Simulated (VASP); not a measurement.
# CoSi (F-43m) in VASP: a series of runs, part 2 of 2

VASP 6.6.1.

### 3 Single point, PBE

This run uses another cell than the first one, of 16.46 Å³/atom.

INCAR

```
SYSTEM = CoSi
PREC = Accurate
ENCUT = 600
EDIFF = 1E-6
ISMEAR = 0
SIGMA = 0.1
LREAL = .False.
LASPH = .True.
NELM = 120
ALGO = Normal
ISIF = 2
LWAVE = .False.
LCHARG = .True.
GGA = PE
LELF = .True.
LVHAR = .True.
NBANDS = 14
GGA_COMPAT = .False.
```

KPOINTS

```
Automatic mesh
0
Gamma
  18 18 18
  0 0 0
```

POSCAR

```
CoSi
1.0
    0.0000000000      2.5436546122      2.5436546122
    2.5436546122      0.0000000000      2.5436546122
    2.5436546122      2.5436546122      0.0000000000
Co Si
1 1
Direct
    0.7500000000      0.7500000000      0.7500000000
    0.0000000000      0.0000000000      0.0000000000
```

Potentials or basis: VASP PAW PBE potentials, release 64 (Co, Si).

Started as:

```
$ cat potpaw_PBE.64/Co/POTCAR potpaw_PBE.64/Si/POTCAR > POTCAR
$ mpirun -np 1 vasp_std > vasp.out
```

OUTCAR:

```text
SYSTEM = CoSi
   PREC = Accurate
   ENCUT = 600
   EDIFF = 1E-6
   ISMEAR = 0
   LREAL = .False.
   LASPH = .True.
   NELM = 120
   ISIF = 2
   GGA = PE

 ion  position               nearest neighbor table
   1  0.750  0.750  0.750-   2 2.20   2 2.20   2 2.20   2 2.20
   2  0.000  0.000  0.000-   1 2.20   1 2.20   1 2.20   1 2.20

  LATTYP: Found a face centered cubic cell.
 ALAT       =     5.0873092244

  Lattice vectors:

 A1 = (   0.0000000000,   2.5436546122,   2.5436546122)
 A2 = (   2.5436546122,   0.0000000000,   2.5436546122)
 A3 = (   2.5436546122,   2.5436546122,   0.0000000000)

Analysis of symmetry for initial positions (statically):
=====================================================================
 Subroutine PRICEL returns:
 Original cell was already a primitive cell.

 Routine SETGRP: Setting up the symmetry group for a
 face centered cubic supercell.

 Subroutine GETGRP returns: Found 24 space group operations
 (whereof 24 operations were pure point group operations)
 out of a pool of 48 trial point group operations.

The static configuration has the point symmetry T_d .

Analysis of symmetry for dynamics (positions and initial velocities):
[... 177 lines left out ...]
      9      12.4694      0.00000
     10      13.7762      0.00000
     11      13.7762      0.00000
     12      13.7762      0.00000
     13      15.1563      0.00000
     14      19.7189      0.00000
[... 377 lines left out ...]
      1      -2.9509      2.00000
      2       3.2383      2.00000
      3       3.8737      2.00000
      4       3.9063      2.00000
      5       4.9465      2.00000
      6       5.0611      2.00000
      7       7.9886      0.00000
      8      10.3519      0.00000
      9      11.3601      0.00000
     10      14.3120      0.00000
     11      14.8218      0.00000
     12      15.3331      0.00000
     13      17.1943      0.00000
     14      18.0322      0.00000

 [... further k-points ...]

------------------------ aborting loop because EDIFF is reached ----------------------------------------

  FORCE on cell =-STRESS in cart. coord.  units (eV):
  Direction    XX          YY          ZZ          XY          YZ          ZX
  --------------------------------------------------------------------------------------
  -------------------------------------------------------------------------------------
  Total       -0.0048077     -0.0048077     -0.0048077     -0.0000000      0.0000000     -0.0000000
  in kB       -0.2340139     -0.2340139     -0.2340139     -0.0000000      0.0000000     -0.0000000
  external PRESSURE =      -0.2340139 kB  Pullay stress =       0.0000000 kB

 VOLUME and BASIS-vectors are now :
 -----------------------------------------------------------------------------
  energy-cutoff  :      600.00
  volume of cell :       32.92
      direct lattice vectors                 reciprocal lattice vectors
     0.000000000  2.543654612  2.543654612    -0.196567568  0.196567568  0.196567568
     2.543654612  0.000000000  2.543654612     0.196567568 -0.196567568  0.196567568
     2.543654612  2.543654612  0.000000000     0.196567568  0.196567568 -0.196567568

 POSITION                                       TOTAL-FORCE (eV/Angst)
 -----------------------------------------------------------------------------------
      3.81548      3.81548      3.81548        -0.000000     -0.000000     -0.000000
      0.00000      0.00000      0.00000         0.000000      0.000000      0.000000
 -----------------------------------------------------------------------------------
    total drift:                               -0.000000     -0.000000     -0.000000

  FREE ENERGIE OF THE ION-ELECTRON SYSTEM (eV)
  ---------------------------------------------------
  free  energy   TOTEN  =       -11.7301681160 eV

  energy  without entropy=      -11.7250673326  energy(sigma->0) =      -11.72761772
```

Wall time 4 min (1 thread of Intel Xeon 8259CL, shared host); peak memory 0.26 GiB.

What came out:

```yaml
Free_energy: -11.7302 eV
Pressure: 0.0 GPa
Band_gap_on_the_k_mesh: zero (an odd number of electrons rules out a gap without spin polarisation)
```

Caveat: the run has no spin polarisation.

### 4 Relaxation of cell and atoms, PBE

This run uses another cell than the first one, of 16.42 Å³/atom.

INCAR

```
SYSTEM = CoSi
ALGO     = Normal         ! electronic algorithm
EDIFF    = 1E-7           ! SCF threshold, eV
EDIFFG   = -0.01          ! ionic threshold
ENCUT    = 600            ! plane-wave cutoff, eV
GGA      = PE             ! functional
GGA_COMPAT= .FALSE.      
IBRION   = 2              ! ionic algorithm
ISIF     = 3              ! what is computed and relaxed
ISMEAR   = 0              ! smearing method
LASPH    = .TRUE.         ! aspherical terms in the spheres
LCHARG   = .FALSE.        ! write CHGCAR
LREAL    = .FALSE.        ! projectors in reciprocal space
LWAVE    = .FALSE.        ! write WAVECAR
NELM     = 120            ! most SCF steps
NELMIN   = 4            
NSW      = 100            ! ionic steps
PREC     = Accurate       ! precision mode
SIGMA    = 0.1            ! smearing width, eV
```

KPOINTS

```
k-points
0
G
  18 18 18
  0 0 0
```

POSCAR

```
CoSi
1.0
    0.0000000000      2.5415439300      2.5415439300
    2.5415439300      0.0000000000      2.5415439300
    2.5415439300      2.5415439300      0.0000000000
Co Si
1 1
Direct
    0.7500000000      0.7500000000      0.7500000000
    0.0000000000      0.0000000000      0.0000000000
```

Started as:

```
$ cat potpaw_PBE.64/Co/POTCAR potpaw_PBE.64/Si/POTCAR > POTCAR
$ mpirun -np 1 vasp_std > vasp.out
```

It took 5.2 min on 1 thread of Intel Xeon 8259CL, shared host; peak memory 0.25 GiB.

It converged, with:

| Property | Result |
| --- | --- |
| Free energy | -11.7301 eV |
| Relaxed volume | 16.45 Å³/atom |
| Relaxed cell | a = 3.597 Å, b = 3.597 Å, c = 3.597 Å, α = 60.00°, β = 60.00°, γ = 60.00° |
| Space group after relaxing (to 0.1 Å) | F-43m (No. 216) |
| Energy gained by relaxing | 0.0 meV/atom |
| Ionic steps | 3 |
| Pressure after relaxing | 0.0 GPa |
| Band gap on the k mesh | zero (an odd number of electrons rules out a gap without spin polarisation) |

Final structure:
```xyz
2
Lattice="0.0000 2.5435 2.5435 2.5435 0.0000 2.5435 2.5435 2.5435 0.0000" Properties=species:S:1:pos:R:3 pbc="T T T"
Co    3.8152    3.8152    3.8152
Si    0.0000    0.0000    0.0000
```

Levels at points of the mesh, in eV from the Fermi level:
```tsv
k point	band 3	band 4	band 5	band 6	band 7	band 8	band 9	band 10
(0.00, 0.00, 0.00)	-2.30	-2.30	-1.01	-1.01	6.43	6.43	6.43	7.74
(0.50, 0.00, 0.00)	-2.09	-2.09	-0.85	-0.85	-0.57	4.03	4.03	7.66
(0.50, 0.50, 0.00)	-1.45	-1.36	-1.36	-0.64	-0.27	1.06	1.06	6.09
```

Caveat: the run has no spin polarisation. Spin polarisation is off, so any magnetic state and its effect on volume and gap are missing.
